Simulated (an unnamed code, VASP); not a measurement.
**BaTe in VASP and in the unnamed code**

POSCAR

```
BaTe
1.0
    0.0000000000      3.4548735670      3.4548735670
    3.4548735670      0.0000000000      3.4548735670
    3.4548735670      3.4548735670      0.0000000000
Ba Te
1 1
Direct
    0.0000000000      0.0000000000      0.0000000000
    0.5000000000      0.5000000000      0.5000000000
```

The input INCAR.step1:

```
SYSTEM = BaTe
PREC = Accurate
ENCUT = 520
EDIFF = 1E-5
ISMEAR = -1
SIGMA = 0.05
LREAL = .FALSE.
LASPH = .TRUE.
NELM = 60
ALGO = Normal
ISIF = 2
LWAVE = .TRUE.
GGA = PE
NBANDS = 15
```

The input INCAR.step2:

```
SYSTEM = BaTe
PREC = Accurate
ENCUT = 520
EDIFF = 1E-6
ISMEAR = -1
SIGMA = 0.05
LREAL = .FALSE.
LASPH = .TRUE.
NELM = 60
ALGO = Normal
ISIF = 2
LWAVE = .FALSE.
LCHARG = .TRUE.
GGA = PE
LHFCALC = .TRUE.
HFSCREEN = 0.2079
PRECFOCK = Normal
LELF = .TRUE.
LVHAR = .TRUE.
ISTART = 1
NBANDS = 15
```

Contents of KPOINTS:

```
regular mesh
0
G
  4 4 4
  0 0 0
```

File input:

```
crystal:
  lattice:
    - [0.0, 3.454873567, 3.454873567]
    - [3.454873567, 0.0, 3.454873567]
    - [3.454873567, 3.454873567, 0.0]
  atoms:
    - { symbol: Ba, position: [0.0, 0.0, 0.0] }
    - { symbol: Te, position: [0.5, 0.5, 0.5] }
hamiltonian:
  xc: hse06
  pseudopotentials: { kind: paw }
kpoints:
  mp_grid: { grid: [4, 4, 4] }
scf:
  occupations: { method: fermi_dirac, width: 0.05 }
output:
  forces: true
  stress: true
  eigenvalues: true
```

Alike in both runs: task single point; functional HSE06; k mesh 4 × 4 × 4; occupations fermi-dirac, width 0.05 eV; no spin polarisation.

```csv
,VASP,unnamed code
version,VASP 6.6.1,unnamed code
potentials or method,"VASP PAW PBE potentials, release 64 (Ba_sv, Te)",unnamed-code PAW
plane-wave cutoff (eV),520,420
valence electrons in the cell,16,26
```

VASP gave:

| Quantity | Value |
| --- | --- |
| gap on the k mesh at the Fermi level (eV) | 2.14 |
| least direct gap on the mesh (eV) | 2.57 |
| pressure (GPa) | 2.3 |

What did the unnamed code give for the same quantities?

gap on the k mesh at the Fermi level (eV): 2.20; least direct gap on the mesh (eV): 2.60; pressure (GPa): 2.0.

VASP's potentials hold 16 valence electrons a cell and the unnamed code's 26, so a difference there can come from the potentials and not from the codes.

Spin-orbit coupling is off throughout.

Run times:

- unnamed code: 23 s of wall time on 1 NVIDIA H100 GPU, with 2 threads of an AMD EPYC 7R13 (Zen 3).

Each time is that of a single run on a shared host, so it is rough. A run may also have computed things that aren't shown. The unnamed code was a development build.
